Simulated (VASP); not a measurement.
# InGa3As4 (P-43m) in VASP: notebook

The runs below take InGa3As4 through single point, relaxation of cell and atoms, with PBEsol.

Everything below comes from runs of VASP 6.6.1. Logs are shortened: lines on timing, memory, paths and dates and some standing lists are left out, and cuts for length are marked.

### Step 1. The cell of the first run

It takes space group P-43m (No. 215, cubic). The conventional cell has a = 5.774 Å, b = 5.774 Å, c = 5.774 Å, α = 90.00°, β = 90.00°, γ = 90.00°. In (site symmetry -43m) has 4 As at 2.60 Å within 3.4 Å. Within 3.3 Å of Ga (site symmetry -42m) lie 4 As at 2.47 Å. As (site symmetry 3m) has 3 Ga at 2.47 Å and 1 In at 2.60 Å within 3.3 Å.

### Step 2. Single point, PBEsol

INCAR reads:

```
SYSTEM = InGa3As4
PREC = Accurate
ENCUT = 520
EDIFF = 1E-7
ISMEAR = 0
SIGMA = 0.1
LREAL = .False.
LASPH = .True.
NELM = 100
ALGO = Normal
ISIF = 2
LWAVE = .False.
LCHARG = .True.
GGA = PS
LELF = .True.
LVHAR = .True.
NBANDS = 46
```

KPOINTS reads:

```
regular mesh
0
Gamma
  4 4 4
  0 0 0
```

POSCAR reads:

```
InGa3As4
1.0
    5.7742649049      0.0000000000      0.0000000000
    0.0000000000     -5.7742649049      0.0000000000
    0.0000000000      0.0000000000     -5.7742649049
In Ga As
1 3 4
Direct
    0.0000000000      0.5000000000      0.5000000000
    0.5000000000      0.0000000000      0.5000000000
    0.5000000000      0.5000000000      0.0000000000
    0.0000000000      0.0000000000      0.0000000000
    0.2600527507      0.2399472493      0.2399472493
    0.7399472493      0.7600527507      0.2399472493
    0.7399472493      0.2399472493      0.7600527507
    0.2600527507      0.7600527507      0.7600527507
```

Potentials or basis: VASP PAW PBE potentials, release 64 (In_d, Ga_d, As).

Run with:

```
cat potpaw_PBE.64/In_d/POTCAR potpaw_PBE.64/Ga_d/POTCAR potpaw_PBE.64/As/POTCAR > POTCAR
mpirun -np 1 vasp_std > vasp.out
```

OUTCAR:

```text
SYSTEM = InGa3As4
   PREC = Accurate
   ENCUT = 520
   EDIFF = 1E-7
   ISMEAR = 0
   LREAL = .False.
   LASPH = .True.
   NELM = 100
   ISIF = 2
   GGA = PS

 ion  position               nearest neighbor table
   1  0.000  0.500  0.500-   5 2.60   6 2.60   7 2.60   8 2.60
   2  0.500  0.000  0.500-   5 2.47   6 2.47   7 2.47   8 2.47
   3  0.500  0.500  0.000-   5 2.47   6 2.47   7 2.47   8 2.47
   4  0.000  0.000  0.000-   5 2.47   6 2.47   7 2.47   8 2.47
   5  0.260  0.240  0.240-   2 2.47   3 2.47   4 2.47   1 2.60
   6  0.740  0.760  0.240-   2 2.47   3 2.47   4 2.47   1 2.60
   7  0.740  0.240  0.760-   2 2.47   3 2.47   4 2.47   1 2.60
   8  0.260  0.760  0.760-   2 2.47   3 2.47   4 2.47   1 2.60

  LATTYP: Found a simple cubic cell.
 ALAT       =     5.7742649049

  Lattice vectors:

 A1 = (   5.7742649049,   0.0000000000,   0.0000000000)
 A2 = (   0.0000000000,  -5.7742649049,   0.0000000000)
 A3 = (   0.0000000000,   0.0000000000,  -5.7742649049)

Analysis of symmetry for initial positions (statically):
=====================================================================
 Subroutine PRICEL returns:
 Original cell was already a primitive cell.

 Routine SETGRP: Setting up the symmetry group for a
 simple cubic supercell.

 Subroutine GETGRP returns: Found 24 space group operations
 (whereof  8 operations were pure point group operations)
 out of a pool of 48 trial point group operations.

The static configuration has the point symmetry D_2d.
 The point group associated with its full space group is T_d .

Analysis of symmetry for dynamics (positions and initial velocities):
=====================================================================
 Subroutine PRICEL returns:
 Original cell was already a primitive cell.

 Routine SETGRP: Setting up the symmetry group for a
 simple cubic supercell.

 Subroutine GETGRP returns: Found 24 space group operations
 (whereof  8 operations were pure point group operations)
 out of a pool of 48 trial point group operations.

The dynamic configuration has the point symmetry D_2d.
 The point group associated with its full space group is T_d .

 Subroutine INISYM returns: Found 24 space group operations
 (whereof  8 operations are pure point group operations),
 and found     1 'primitive' translations

----------------------------------------------------------------------------------------

                                     Primitive cell

  volume of cell :     192.5263

  direct lattice vectors                    reciprocal lattice vectors
     5.774264905  0.000000000  0.000000000     0.173182217  0.000000000  0.000000000
     0.000000000 -5.774264905  0.000000000     0.000000000 -0.173182217  0.000000000
     0.000000000  0.000000000 -5.774264905     0.000000000  0.000000000 -0.173182217

  length of vectors
     5.774264905  5.774264905  5.774264905     0.173182217  0.173182217  0.173182217

  position of ions in fractional coordinates (direct lattice)
     0.000000000  0.500000000  0.500000000
     0.500000000  0.000000000  0.500000000
     0.500000000  0.500000000  0.000000000
     0.000000000  0.000000000  0.000000000
     0.260052751  0.239947249  0.239947249
     0.739947249  0.760052751  0.239947249
     0.739947249  0.239947249  0.760052751
     0.260052751  0.760052751  0.760052751

  ion indices of the primitive-cell ions
   primitive index   ion index
                 1           1
                 2           2
                 3           3
                 4           4
                 5           5
                 6           6
                 7           7
                 8           8

----------------------------------------------------------------------------------------

 KPOINTS: regular mesh

Automatic generation of k-mesh.
 Grid dimensions read from file:
 generate k-points for:    4    4    4

 Generating k-lattice:

  Cartesian coordinates                     Fractional coordinates (reciprocal lattice)
     0.043295554  0.000000000  0.000000000     0.250000000  0.000000000  0.000000000
     0.000000000 -0.043295554  0.000000000     0.000000000  0.250000000  0.000000000
     0.000000000  0.000000000 -0.043295554     0.000000000  0.000000000  0.250000000

  Length of vectors
     0.043295554  0.043295554  0.043295554

  Shift w.r.t. Gamma in fractional coordinates (k-lattice)
     0.000000000  0.000000000  0.000000000

 Subroutine IBZKPT returns following result:
 ===========================================

 Found     10 irreducible k-points:

 Following reciprocal coordinates:
            Coordinates               Weight
  0.000000  0.000000  0.000000      1.000000
  0.250000  0.000000  0.000000      6.000000
  0.500000  0.000000  0.000000      3.000000
  0.250000  0.250000  0.000000     12.000000
  0.500000  0.250000  0.000000     12.000000
  0.500000  0.500000  0.000000      3.000000
  0.250000  0.250000  0.250000      8.000000
  0.500000  0.250000  0.250000     12.000000
  0.500000  0.500000  0.250000      6.000000
  0.500000  0.500000  0.500000      1.000000
   k-points           NKPTS =     10   k-points in BZ     NKDIM =     10   number of bands    NBANDS=     46
   number of dos      NEDOS =    301   number of ions     NIONS =      8
   total plane-waves  NPLWV = 110592
   dimension x,y,z NGX =    48 NGY =   48 NGZ =   48
   dimension x,y,z NGXF=    96 NGYF=   96 NGZF=   96
   ions per type =               1   3   4
   NGX,Y,Z   is equivalent  to a cutoff of  13.82, 13.82, 13.82 a.u.
   NGXF,Y,Z  is equivalent  to a cutoff of  27.64, 27.64, 27.64 a.u.
 SYSTEM =  InGa3As4
   PREC   = accura    normal or accurate (medium, high low for compatibility)
   ISTART =      0    job   : 0-new  1-cont  2-samecut
   ICHARG =      2    charge: 1-file 2-atom 10-const
   ISPIN  =      1    spin polarized calculation?
   LNONCOLLINEAR =      F non collinear calculations
   LSORBIT =      F    spin-orbit coupling
   LASPH  =      T    aspherical Exc in radial PAW
   ENCUT  =  520.0 eV  38.22 Ry    6.18 a.u.  10.74 10.74 10.74*2*pi/ulx,y,z
   NELM   =    100;   NELMIN=  2; NELMDL= -5     # of ELM steps
   EDIFF  = 0.1E-06   stopping-criterion for ELM
   LREAL  =      F    real-space projection
   EDIFFG = 0.1E-05   stopping-criterion for IOM
   NSW    =      0    number of steps for IOM
   IBRION =     -1    ionic relax: 0-MD 1-quasi-New 2-CG
   NFREE  =      0    steps in history (QN), initial steepest desc. (CG)
   ISIF   =      2    stress and relaxation
   ISYM   =      2    0-nonsym 1-usesym 2-fastsym
   POTIM  = 0.5000    time-step for ionic-motion
   TEBEG  =    0.0;   TEEND  =   0.0 temperature during run
   PSTRESS=    0.0 pullay stress
   NELECT =      72.0000    total number of electrons
   NUPDOWN=      -1.0000    fix difference up-down
   EMIN   =  10.00;   EMAX   =-10.00  energy-range for DOS
   EFERMI =   0.00;   METHOD = LEGACY
   ISMEAR =     0;   SIGMA  =   0.10  broadening in eV -4-tet -1-fermi 0-gaus
   EFERMI_NEDOS =   21; number of points for ismear=-14 and -15
   IALGO  =     38    algorithm
   IMIX   =      4    mixing-type and parameters
     AMIX     =   0.40;   BMIX     =  1.00
     AMIX_MAG =   1.60;   BMIX_MAG =  1.00
  volume/ion in A,a.u.               =      24.07       162.40
  Fermi-wavevector in a.u.,A,eV,Ry     =   1.179476  2.228886 18.927917  1.391163
  Thomas-Fermi vector in A             =   2.315786
   LORBIT       =      0    0 simple, 1 ext, 2 COOP (PROOUT), +10 PAW based schemes
   GGA     = PS    functional components
   LHFCALC =     F    Hartree Fock is set to
   AEXX    =    0.0000 exact exchange contribution
   IVDW    =     0    specifies the selected vdW correction
   LEPSILON=     F    determine dielectric tensor
   LRPA    =     F    only Hartree local field effects (RPA)
 non-spin polarized calculation
 Gauss-broadening in eV      SIGMA  =   0.10
  energy-cutoff  :      520.00
  volume of cell :      192.53
 maximum number of plane-waves:      5232
 NGX is ok and might be reduce to    48
   NGX = 21   NGY = 21   NGZ = 21

 number of electron      72.0000051 magnetization

 Free energy of the ion-electron system (eV)
  ---------------------------------------------------
  ext. energy  EPLUGINS =         0.00000000
  ---------------------------------------------------
  free energy    TOTEN  =       -35.60361163 eV

  energy without entropy =      -35.60104310  energy(sigma->0) =      -35.60232736

 E-fermi :   3.9488     XC(G=0):  -9.5987

 val. band max:        3.9461861605   @ k =   0.0000   0.0000   0.0000
 cond. band min:       4.6154126379   @ k =   0.5000   0.5000   0.5000
 fundamental gap:      0.6692264773
 Fermi energy:         3.9487567575

 k-point     1 :       0.0000    0.0000    0.0000
  band No.  band energies     occupation
      1     -10.9742      2.00000
      2     -10.9742      2.00000
      3     -10.9742      2.00000
      4     -10.8836      2.00000
      5     -10.8836      2.00000
      6     -10.8836      2.00000
[... 38 lines left out ...]
     45       7.6502      0.00000
     46       7.6502      0.00000

 k-point     2 :       0.2500    0.0000    0.0000
  band No.  band energies     occupation
      1     -10.9691      2.00000
      2     -10.9691      2.00000
      3     -10.9651      2.00000
      4     -10.8963      2.00000
      5     -10.8811      2.00000
      6     -10.8811      2.00000
[... 38 lines left out ...]
     45       8.5550      0.00000
     46       8.5550      0.00000

 k-point     3 :       0.5000    0.0000    0.0000
  band No.  band energies     occupation
      1     -10.9634      2.00000
      2     -10.9634      2.00000
      3     -10.9511      2.00000
      4     -10.9134      2.00000
      5     -10.8755      2.00000
      6     -10.8755      2.00000
[... 332 lines left out ...]
     45       8.6287      0.00000
     46       8.9321      0.00000

 k-point    10 :       0.5000    0.5000    0.5000
  band No.  band energies     occupation
      1     -10.9592      2.00000
      2     -10.9436      2.00000
      3     -10.9436      2.00000
      4     -10.9436      2.00000
      5     -10.8784      2.00000
      6     -10.8784      2.00000
[... 38 lines left out ...]
     45       8.5565      0.00000
     46       8.5572      0.00000

------------------------ aborting loop because EDIFF is reached ----------------------------------------

  FORCE on cell =-STRESS in cart. coord.  units (eV):
  Direction    XX          YY          ZZ          XY          YZ          ZX
  --------------------------------------------------------------------------------------
  -------------------------------------------------------------------------------------
  Total       -0.0836449     -0.0836449     -0.0836449      0.0000000      0.0000000     -0.0000000
  in kB       -0.6960809     -0.6960809     -0.6960809      0.0000000      0.0000000     -0.0000000
  external PRESSURE =      -0.6960809 kB  Pullay stress =       0.0000000 kB

 VOLUME and BASIS-vectors are now :
 -----------------------------------------------------------------------------
  energy-cutoff  :      520.00
  volume of cell :      192.53
      direct lattice vectors                 reciprocal lattice vectors
     5.774264905  0.000000000  0.000000000     0.173182217  0.000000000  0.000000000
     0.000000000 -5.774264905  0.000000000     0.000000000 -0.173182217  0.000000000
     0.000000000  0.000000000 -5.774264905     0.000000000  0.000000000 -0.173182217

 POSITION                                       TOTAL-FORCE (eV/Angst)
 -----------------------------------------------------------------------------------
      0.00000     -2.88713     -2.88713        -0.000000      0.000000      0.000000
      2.88713      0.00000     -2.88713         0.000000     -0.000000      0.000000
      2.88713     -2.88713      0.00000         0.000000     -0.000000      0.000000
      0.00000      0.00000      0.00000         0.000000     -0.000000      0.000000
      1.50161     -1.38552     -1.38552        -0.041978     -0.041978     -0.041978
      4.27265     -4.38875     -1.38552         0.041978      0.041978     -0.041978
      4.27265     -1.38552     -4.38875         0.041978     -0.041978      0.041978
      1.50161     -4.38875     -4.38875        -0.041978      0.041978      0.041978
 -----------------------------------------------------------------------------------
    total drift:                                0.000000     -0.000000     -0.000000

  FREE ENERGIE OF THE ION-ELECTRON SYSTEM (eV)
  ---------------------------------------------------
  free  energy   TOTEN  =       -35.6036116255 eV

  energy  without entropy=      -35.6010431028  energy(sigma->0) =      -35.60232736
```

Wall time 71 s (1 thread of Intel Xeon Platinum 8488C (Sapphire Rapids), shared host); peak memory 0.37 GiB.

What came out:

| Item | Value |
| --- | --- |
| Free energy | -35.6036 eV |
| Pressure | -0.1 GPa |
| Largest force | 0.073 eV/Å |

Forces in eV/Å, atoms in the order of the input:
```
In   0.000  0.000  0.000
Ga   0.000  0.000  0.000
Ga   0.000  0.000  0.000
Ga   0.000  0.000  0.000
As  -0.042 -0.042 -0.042
As   0.042  0.042 -0.042
As   0.042 -0.042  0.042
As  -0.042  0.042  0.042
```

Levels at points of the mesh, in eV from the Fermi level:
```tsv
k point	band 34	band 35	band 36	band 37	band 38	band 39
(0.00, 0.00, 0.00)	-0.07	-0.07	-0.07	0.00	1.35	1.35
(0.50, 0.00, 0.00)	-1.84	-1.46	-1.46	1.87	1.89	2.81
(0.50, 0.50, 0.00)	-1.22	-1.05	-1.05	2.26	2.26	2.80
(0.50, 0.50, 0.50)	-0.88	-0.88	-0.88	0.67	0.67	0.67
```

Caveat: the PAW data sets were made with another functional, which shifts forces and pressure a little; spin-orbit coupling is left out, which moves the levels of the heavy elements.

### Step 3. Relaxation of cell and atoms, PBEsol

This run uses another cell than the first one, of 23.75 Å³/atom, 0.987 times its volume.

INCAR reads:

```
  PREC = Accurate
  ENCUT = 600
  EDIFF = 1E-6
  ISMEAR = 0
  SIGMA = 0.1
  LREAL = F
  LASPH = T
  NELM = 60
  ALGO = Normal
  ISIF = 3
  LWAVE = F
  LCHARG = F
  GGA = PS
  IBRION = 2
  NSW = 100
  EDIFFG = -0.05
```

KPOINTS reads:

```
Automatic mesh
0
Gamma
  4 4 4
```

POSCAR reads:

```
InGa3As4
1.0
    5.7492750000      0.0000000000      0.0000000000
    0.0000000000     -5.7492750000      0.0000000000
    0.0000000000      0.0000000000     -5.7492750000
In Ga As
1 3 4
Direct
    0.0000000000      0.5000000000      0.5000000000
    0.5000000000      0.0000000000      0.5000000000
    0.5000000000      0.5000000000      0.0000000000
    0.0000000000      0.0000000000      0.0000000000
    0.2500000000      0.2500000000      0.2500000000
    0.7500000000      0.7500000000      0.2500000000
    0.7500000000      0.2500000000      0.7500000000
    0.2500000000      0.7500000000      0.7500000000
```

Potentials or basis: VASP PAW PBE potentials, release 64 (In_d, Ga_d, As).

Run with:

```
cat potpaw_PBE.64/In_d/POTCAR potpaw_PBE.64/Ga_d/POTCAR potpaw_PBE.64/As/POTCAR > POTCAR
mpirun -np 1 vasp_std > vasp.out
```

Wall time 3.2 min (1 thread of Intel Xeon Platinum 8488C (Sapphire Rapids), shared host); peak memory 0.39 GiB.

Results (log left out):

| Quantity | Value |
| --- | --- |
| Free energy | -35.6037 eV |
| Relaxed volume | 23.96 Å³/atom |
| Relaxed cell | a = 5.766 Å, b = 5.766 Å, c = 5.766 Å, α = 90.00°, β = 90.00°, γ = 90.00° |
| Space group after relaxing (to 0.05 Å) | P-43m (No. 215) |
| Energy gained by relaxing | 32.5 meV/atom |
| Ionic steps | 4 |
| Pressure after relaxing | 0.2 GPa |

Step by step:
```
step  energy change (eV)  largest force (eV/Å)  pressure (GPa)  volume (Å³)
   1              0.0000                1.3904            1.41       190.04
   2             -0.2313                0.3315           -0.98       195.86
   3             -0.2358                0.1866           -1.31       196.82
   4             -0.2603                0.0115            0.17       191.70
```

Final structure:
```
CELL_PARAMETERS angstrom
5.76596 0.00000 0.00000
0.00000 -5.76596 0.00000
0.00000 0.00000 -5.76596
ATOMIC_POSITIONS crystal
In 0.00000 0.50000 0.50000
Ga 0.50000 0.00000 0.50000
Ga 0.50000 0.50000 0.00000
Ga 0.00000 0.00000 0.00000
As 0.25960 0.24040 0.24040
As 0.74040 0.75960 0.24040
As 0.74040 0.24040 0.75960
As 0.25960 0.75960 0.75960
```

Levels at points of the mesh, in eV from the Fermi level:
```tsv
k point	band 34	band 35	band 36	band 37	band 38	band 39
(0.00, 0.00, 0.00)	-0.08	-0.08	-0.08	0.02	1.33	1.33
(0.50, 0.00, 0.00)	-1.85	-1.49	-1.49	1.86	1.88	2.81
(0.50, 0.50, 0.00)	-1.24	-1.07	-1.07	2.26	2.26	2.80
(0.50, 0.50, 0.50)	-0.91	-0.91	-0.91	0.66	0.66	0.66
```

Caveat: the PAW data sets were made with another functional, which shifts forces and pressure a little; spin-orbit coupling is left out, which moves the levels of the heavy elements.
